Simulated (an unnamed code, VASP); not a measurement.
## Pb in VASP and in the unnamed code

```
Pb
1.0
     4.60236    0.00000    0.00000
    -2.30118    3.98576    0.00000
     0.00000    0.00000    7.61692
Pb
4
Cartesian
  0.0000 2.6572 0.4806
  2.3012 1.3286 4.2890
  0.0000 2.6572 3.3279
  2.3012 1.3286 7.1364
```

Alike in both runs: task single point; functional r2SCAN; k mesh 6 × 6 × 4; occupations gaussian, width 0.1 eV; no spin polarisation.

|  | VASP | unnamed code |
| --- | --- | --- |
| version | VASP 6.6.1 | unnamed code |
| potentials or method | VASP PAW PBE potentials, release 64 (Pb_d) | scalar-relativistic, plane waves, PAW |
| plane-wave cutoff (eV) | 550 | 500 |
| valence electrons in the cell | 56 | 56 |

The unnamed code gave:

```
gap on the k mesh at the Fermi level (eV)                     : none
pressure (GPa)                                                : 8.5
traceless stress, the component that is largest in VASP (GPa) : -0.63
rms of the force components (eV/Å)                            : 0.028
```

Problem. Estimate VASP's values.

Solution. gap on the k mesh at the Fermi level (eV): none; pressure (GPa): 8.5; traceless stress, the component that is largest in VASP (GPa): -0.62; rms of the force components (eV/Å): 0.028.

VASP's potentials were made for PBE, not for r2SCAN. Atom by atom the forces differ by 0.001 eV/Å (rms over components). A gap of «none» marks a metal or a gap that the smearing closes. The functional is the same, so the differences come from potentials, cutoffs and numerics.

Neither program's run includes spin-orbit coupling.

Run times:

|  | VASP | unnamed code |
| --- | --- | --- |
| wall time | not given | 11 s |
| run on | 1 core | 1 thread |
| processor | virtual AMD Turin | Arm Neoverse V2 |
| launch command | `mpirun -np 1 vasp_std > vasp.out` | `dft run input.yaml --threads 1 --pin off --max-ram 2560MiB --backend cpu --events-out ev --progress --plain --runs-dir out` |

Each time is that of a single run on a shared host, so it is rough. A run may also have computed things that aren't shown. The unnamed code was a development build.
